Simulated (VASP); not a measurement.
# SiMo3 (Pm-3n) in VASP: single point with r2SCAN

Aim: the single point of SiMo3 with r2SCAN.

Program: VASP 6.6.1. These are calculated values, not measurements. Logs are shortened: lines on timing, memory, paths and dates and some standing lists are left out, and cuts for length are marked.

### Step 1. The cell of the first run

Symmetry: Pm-3n, No. 223, cubic system. The conventional cell has a = 5.251 Å, b = 5.251 Å, c = 5.251 Å, α = 90.00°, β = 90.00°, γ = 90.00°. Within 3.9 Å of Si (site symmetry m-3) lie 12 Mo at 2.94 Å. Within 3.5 Å of Mo (site symmetry -4m2) lie 10 Mo at 2.63 to 3.22 Å and 4 Si at 2.94 Å.

### Step 2. Single point, r2SCAN

File POSCAR:

```
SiMo3
1.0
    5.2505119811      0.0000000000      0.0000000000
    0.0000000000      5.2505119811      0.0000000000
    0.0000000000      0.0000000000      5.2505119811
Si Mo
2 6
Direct
    0.0000000000      0.0000000000      0.0000000000
    0.5000000000      0.5000000000      0.5000000000
    0.2500000000      0.0000000000      0.5000000000
    0.5000000000      0.7500000000      0.0000000000
    0.7500000000      0.0000000000      0.5000000000
    0.5000000000      0.2500000000      0.0000000000
    0.0000000000      0.5000000000      0.7500000000
    0.0000000000      0.5000000000      0.2500000000
```

File INCAR.step1:

```
SYSTEM = SiMo3
  PREC = Accurate
  ENCUT = 550
  ISMEAR = 0
  SIGMA = 0.15
  LREAL = .False.
  LASPH = .True.
  NELM = 120
  NBANDS = 56
  GGA = PE
  ALGO = Normal
  EDIFF = 1E-5
  LWAVE = .True.
  LCHARG = .False.
  GGA_COMPAT = .False.
```

File INCAR.step2:

```
SYSTEM = SiMo3
  PREC = Accurate
  ENCUT = 550
  EDIFF = 1E-6
  ISMEAR = 0
  SIGMA = 0.15
  LREAL = .False.
  LASPH = .True.
  NELM = 120
  ALGO = Normal
  ISIF = 2
  LWAVE = .False.
  LCHARG = .True.
  METAGGA = R2SCAN
  LMIXTAU = .True.
  LELF = .True.
  LVHAR = .True.
  NBANDS = 56
  ISTART = 1
  GGA_COMPAT = .False.
```

File KPOINTS:

```
regular mesh
0
Gamma
  8 8 8
  0 0 0
```

Potentials or basis: VASP PAW PBE potentials, release 64 (Si, Mo_sv).

On the command line:

```console
$ cat potpaw_PBE.64/Si/POTCAR potpaw_PBE.64/Mo_sv/POTCAR > POTCAR
$ cp INCAR.step1 INCAR
$ mpirun -np 1 vasp_std > vasp.out
$ cp INCAR.step2 INCAR
$ mpirun -np 1 vasp_std > vasp.out
```

OUTCAR:

```text
SYSTEM = SiMo3
   PREC = Accurate
   ENCUT = 550
   EDIFF = 1E-6
   ISMEAR = 0
   LREAL = .False.
   LASPH = .True.
   NELM = 120
   ISIF = 2
   METAGGA = R2SCAN
   ISTART = 1

 ion  position               nearest neighbor table
   1  0.000  0.000  0.000-   3 2.94   4 2.94   5 2.94   6 2.94   7 2.94   8 2.94   3 2.94   5 2.94
                             7 2.94   8 2.94   4 2.94   6 2.94
   2  0.500  0.500  0.500-   3 2.94   4 2.94   5 2.94   6 2.94   7 2.94   8 2.94   4 2.94   6 2.94
                             3 2.94   5 2.94   7 2.94   8 2.94
   3  0.250  0.000  0.500-   5 2.63   5 2.63   1 2.94   1 2.94   2 2.94   2 2.94   8 3.22   4 3.22
                             4 3.22   6 3.22   6 3.22   7 3.22   8 3.22   7 3.22
   4  0.500  0.750  0.000-   6 2.63   6 2.63   1 2.94   2 2.94   2 2.94   1 2.94   8 3.22   5 3.22
                             3 3.22   5 3.22   3 3.22   7 3.22   7 3.22   8 3.22
   5  0.750  0.000  0.500-   3 2.63   3 2.63   1 2.94   1 2.94   2 2.94   2 2.94   8 3.22   4 3.22
                             4 3.22   6 3.22   6 3.22   7 3.22   8 3.22   7 3.22
   6  0.500  0.250  0.000-   4 2.63   4 2.63   1 2.94   2 2.94   2 2.94   1 2.94   8 3.22   3 3.22
                             3 3.22   5 3.22   5 3.22   7 3.22   7 3.22   8 3.22
   7  0.000  0.500  0.750-   8 2.63   8 2.63   1 2.94   2 2.94   1 2.94   2 2.94   3 3.22   4 3.22
                             5 3.22   3 3.22   5 3.22   6 3.22   4 3.22   6 3.22
   8  0.000  0.500  0.250-   7 2.63   7 2.63   1 2.94   2 2.94   1 2.94   2 2.94   3 3.22   4 3.22
                             5 3.22   3 3.22   5 3.22   6 3.22   4 3.22   6 3.22

  LATTYP: Found a simple cubic cell.
 ALAT       =     5.2505119811

  Lattice vectors:

 A1 = (   5.2505119811,   0.0000000000,   0.0000000000)
 A2 = (   0.0000000000,   5.2505119811,   0.0000000000)
 A3 = (   0.0000000000,   0.0000000000,   5.2505119811)

Analysis of symmetry for initial positions (statically):
=====================================================================
 Subroutine PRICEL returns:
 Original cell was already a primitive cell.

 Routine SETGRP: Setting up the symmetry group for a
 simple cubic supercell.

 Subroutine GETGRP returns: Found 48 space group operations
 (whereof 24 operations were pure point group operations)
 out of a pool of 48 trial point group operations.

The static configuration has the point symmetry T_h .
 The point group associated with its full space group is O_h .

Analysis of symmetry for dynamics (positions and initial velocities):
=====================================================================
 Subroutine PRICEL returns:
 Original cell was already a primitive cell.

 Routine SETGRP: Setting up the symmetry group for a
 simple cubic supercell.

 Subroutine GETGRP returns: Found 48 space group operations
 (whereof 24 operations were pure point group operations)
 out of a pool of 48 trial point group operations.

The dynamic configuration has the point symmetry T_h .
 The point group associated with its full space group is O_h .

 Subroutine INISYM returns: Found 48 space group operations
 (whereof 24 operations are pure point group operations),
 and found     1 'primitive' translations

----------------------------------------------------------------------------------------

                                     Primitive cell

  volume of cell :     144.7455

  direct lattice vectors                    reciprocal lattice vectors
     5.250511981  0.000000000  0.000000000     0.190457617  0.000000000  0.000000000
     0.000000000  5.250511981  0.000000000     0.000000000  0.190457617  0.000000000
     0.000000000  0.000000000  5.250511981     0.000000000  0.000000000  0.190457617

  length of vectors
     5.250511981  5.250511981  5.250511981     0.190457617  0.190457617  0.190457617

  position of ions in fractional coordinates (direct lattice)
     0.000000000  0.000000000  0.000000000
     0.500000000  0.500000000  0.500000000
     0.250000000  0.000000000  0.500000000
     0.500000000  0.750000000  0.000000000
     0.750000000  0.000000000  0.500000000
     0.500000000  0.250000000  0.000000000
     0.000000000  0.500000000  0.750000000
     0.000000000  0.500000000  0.250000000

  ion indices of the primitive-cell ions
   primitive index   ion index
                 1           1
                 2           2
                 3           3
                 4           4
                 5           5
                 6           6
                 7           7
                 8           8

----------------------------------------------------------------------------------------

 KPOINTS: regular mesh

Automatic generation of k-mesh.
 Grid dimensions read from file:
 generate k-points for:    8    8    8

 Generating k-lattice:

  Cartesian coordinates                     Fractional coordinates (reciprocal lattice)
     0.023807202  0.000000000  0.000000000     0.125000000  0.000000000  0.000000000
     0.000000000  0.023807202  0.000000000     0.000000000  0.125000000  0.000000000
     0.000000000  0.000000000  0.023807202     0.000000000  0.000000000  0.125000000

  Length of vectors
     0.023807202  0.023807202  0.023807202

  Shift w.r.t. Gamma in fractional coordinates (k-lattice)
     0.000000000  0.000000000  0.000000000

 Subroutine IBZKPT returns following result:
 ===========================================

 Found     35 irreducible k-points:

 Following reciprocal coordinates:
            Coordinates               Weight
  0.000000  0.000000  0.000000      1.000000
  0.125000  0.000000  0.000000      6.000000
  0.250000  0.000000  0.000000      6.000000
  0.375000  0.000000  0.000000      6.000000
  0.500000  0.000000  0.000000      3.000000
  0.125000  0.125000  0.000000     12.000000
[... 16 lines left out ...]
  0.375000  0.375000  0.125000     24.000000
  0.500000  0.375000  0.125000     24.000000
 [... further k-points ...]
   k-points           NKPTS =     35   k-points in BZ     NKDIM =     35   number of bands    NBANDS=     56
   number of dos      NEDOS =    301   number of ions     NIONS =      8
   total plane-waves  NPLWV =  64000
   dimension x,y,z NGX =    40 NGY =   40 NGZ =   40
   dimension x,y,z NGXF=    80 NGYF=   80 NGZF=   80
   ions per type =               2   6
   NGX,Y,Z   is equivalent  to a cutoff of  12.67, 12.67, 12.67 a.u.
   NGXF,Y,Z  is equivalent  to a cutoff of  25.33, 25.33, 25.33 a.u.
 SYSTEM =  SiMo3
   PREC   = accura    normal or accurate (medium, high low for compatibility)
   ISTART =      1    job   : 0-new  1-cont  2-samecut
   ICHARG =      0    charge: 1-file 2-atom 10-const
   ISPIN  =      1    spin polarized calculation?
   LNONCOLLINEAR =      F non collinear calculations
   LSORBIT =      F    spin-orbit coupling
   LASPH  =      T    aspherical Exc in radial PAW
   ENCUT  =  550.0 eV  40.42 Ry    6.36 a.u.  10.04 10.04 10.04*2*pi/ulx,y,z
   NELM   =    120;   NELMIN=  2; NELMDL=  0     # of ELM steps
   EDIFF  = 0.1E-05   stopping-criterion for ELM
   LREAL  =      F    real-space projection
   EDIFFG = 0.1E-04   stopping-criterion for IOM
   NSW    =      0    number of steps for IOM
   IBRION =     -1    ionic relax: 0-MD 1-quasi-New 2-CG
   NFREE  =      0    steps in history (QN), initial steepest desc. (CG)
   ISIF   =      2    stress and relaxation
   ISYM   =      2    0-nonsym 1-usesym 2-fastsym
   POTIM  = 0.5000    time-step for ionic-motion
   TEBEG  =    0.0;   TEEND  =   0.0 temperature during run
   PSTRESS=    0.0 pullay stress
   NELECT =      92.0000    total number of electrons
   NUPDOWN=      -1.0000    fix difference up-down
   EMIN   =  10.00;   EMAX   =-10.00  energy-range for DOS
   EFERMI =   0.00;   METHOD = LEGACY
   ISMEAR =     0;   SIGMA  =   0.15  broadening in eV -4-tet -1-fermi 0-gaus
   EFERMI_NEDOS =   21; number of points for ismear=-14 and -15
   IALGO  =     38    algorithm
   IMIX   =      4    mixing-type and parameters
     AMIX     =   0.40;   BMIX     =  1.00
     AMIX_MAG =   1.60;   BMIX_MAG =  1.00
  volume/ion in A,a.u.               =      18.09       122.10
  Fermi-wavevector in a.u.,A,eV,Ry     =   1.407567  2.659916 26.956478  1.981245
  Thomas-Fermi vector in A             =   2.529813
   LORBIT       =      0    0 simple, 1 ext, 2 COOP (PROOUT), +10 PAW based schemes
   METAGGA = R2SCAN    functional components
   LHFCALC =     F    Hartree Fock is set to
   AEXX    =    0.0000 exact exchange contribution
   IVDW    =     0    specifies the selected vdW correction
   LEPSILON=     F    determine dielectric tensor
   LRPA    =     F    only Hartree local field effects (RPA)
 non-spin polarized calculation
 Gauss-broadening in eV      SIGMA  =   0.15
  energy-cutoff  :      550.00
  volume of cell :      144.75
 maximum number of plane-waves:      4272
   NGX = 21   NGY = 21   NGZ = 21

 number of electron      92.0000010 magnetization

 Free energy of the ion-electron system (eV)
  ---------------------------------------------------
  ext. energy  EPLUGINS =         0.00000000
  ---------------------------------------------------
  free energy    TOTEN  =      -172.91743175 eV

  energy without entropy =     -172.86200996  energy(sigma->0) =     -172.88972086

 E-fermi :   9.6556     XC(G=0): -13.0201

 val. band max:        9.6442895196   @ k =   0.3750   0.3750   0.1250
 cond. band min:       9.6668670206   @ k =   0.5000   0.5000   0.1250
 fundamental gap:      0.0225775010
 Fermi energy:         9.6556256260

 k-point     1 :       0.0000    0.0000    0.0000
  band No.  band energies     occupation
      1     -53.6215      2.00000
      2     -53.5718      2.00000
      3     -53.5718      2.00000
      4     -53.4010      2.00000
      5     -53.4010      2.00000
      6     -53.4010      2.00000
[... 48 lines left out ...]
     55      11.8277      0.00000
     56      11.8835      0.00000

 k-point     2 :       0.1250    0.0000    0.0000
  band No.  band energies     occupation
      1     -53.6181      2.00000
      2     -53.5732      2.00000
      3     -53.5670      2.00000
      4     -53.4081      2.00000
      5     -53.4010      2.00000
      6     -53.4010      2.00000
[... 48 lines left out ...]
     55      11.8236      0.00000
     56      11.8237      0.00000

 k-point     3 :       0.2500    0.0000    0.0000
  band No.  band energies     occupation
      1     -53.6098      2.00000
      2     -53.5772      2.00000
      3     -53.5517      2.00000
      4     -53.4283      2.00000
      5     -53.4010      2.00000
      6     -53.4010      2.00000
[... 1172 lines left out ...]
 k-point    23 :       0.3750    0.3750    0.1250
  band No.  band energies     occupation
      1     -53.5828      2.00000
      2     -53.5415      2.00000
      3     -53.5215      2.00000
      4     -53.4635      2.00000
      5     -53.4541      2.00000
      6     -53.4082      2.00000
[... 48 lines left out ...]
     55      11.5050      0.00000
     56      11.6904      0.00000

 k-point    24 :       0.5000    0.3750    0.1250
  band No.  band energies     occupation
      1     -53.5819      2.00000
      2     -53.5356      2.00000
      3     -53.4952      2.00000
      4     -53.4935      2.00000
      5     -53.4576      2.00000
      6     -53.4082      2.00000
[... 48 lines left out ...]
     55      11.3671      0.00000
     56      11.7226      0.00000

 [... further k-points ...]

------------------------ aborting loop because EDIFF is reached ----------------------------------------

  FORCE on cell =-STRESS in cart. coord.  units (eV):
  Direction    XX          YY          ZZ          XY          YZ          ZX
  --------------------------------------------------------------------------------------
  -------------------------------------------------------------------------------------
  Total      -31.8572276    -31.8572276    -31.8572276      0.0000000      0.0000000      0.0000000
  in kB     -352.6254060   -352.6254060   -352.6254060      0.0000000      0.0000000      0.0000000
  external PRESSURE =    -352.6254060 kB  Pullay stress =       0.0000000 kB

 VOLUME and BASIS-vectors are now :
 -----------------------------------------------------------------------------
  energy-cutoff  :      550.00
  volume of cell :      144.75
      direct lattice vectors                 reciprocal lattice vectors
     5.250511981  0.000000000  0.000000000     0.190457617  0.000000000  0.000000000
     0.000000000  5.250511981  0.000000000     0.000000000  0.190457617  0.000000000
     0.000000000  0.000000000  5.250511981     0.000000000  0.000000000  0.190457617

 POSITION                                       TOTAL-FORCE (eV/Angst)
 -----------------------------------------------------------------------------------
      0.00000      0.00000      0.00000        -0.000000     -0.000000      0.000000
      2.62526      2.62526      2.62526        -0.000000     -0.000000      0.000000
      1.31263      0.00000      2.62526         0.000000      0.000000      0.000000
      2.62526      3.93788      0.00000         0.000000     -0.000000      0.000000
      3.93788      0.00000      2.62526        -0.000000      0.000000     -0.000000
      2.62526      1.31263      0.00000         0.000000      0.000000     -0.000000
      0.00000      2.62526      3.93788        -0.000000     -0.000000      0.000000
      0.00000      2.62526      1.31263        -0.000000     -0.000000     -0.000000
 -----------------------------------------------------------------------------------
    total drift:                                0.000000     -0.000000      0.000000

  FREE ENERGIE OF THE ION-ELECTRON SYSTEM (eV)
  ---------------------------------------------------
  free  energy   TOTEN  =      -172.9174317531 eV

  energy  without entropy=     -172.8620099622  energy(sigma->0) =     -172.88972086
```

It took 20 min on 1 thread of Intel Xeon 8259CL, shared host; peak memory 0.4 GiB.

Results:

- Free energy: -172.9174 eV
- Pressure: -35.3 GPa
- Band gap on the k mesh: zero (bands 46 and 47 overlap by 2.24 eV)

Levels at points of the mesh, in eV from the Fermi level:
| k point | band 43 | band 44 | band 45 | band 46 | band 47 | band 48 | band 49 | band 50 |
| --- | --- | --- | --- | --- | --- | --- | --- | --- |
| (0.00, 0.00, 0.00) | -1.29 | -1.29 | 1.02 | 1.02 | 1.02 | 1.15 | 1.79 | 1.79 |
| (0.50, 0.00, 0.00) | -1.63 | -1.63 | 0.03 | 0.03 | 0.83 | 0.83 | 1.21 | 1.21 |
| (0.50, 0.50, 0.00) | -0.86 | -0.81 | -0.81 | -0.74 | -0.47 | -0.28 | -0.21 | 0.06 |
| (0.50, 0.50, 0.50) | -1.22 | -1.22 | -1.22 | -1.22 | -1.22 | -1.22 | 0.99 | 0.99 |

Caveat: the cell stands under tension; the PAW data sets were made with another functional, which shifts forces and pressure a little.

The gap in the log of VASP goes by the Fermi energy; the results here count the filled bands.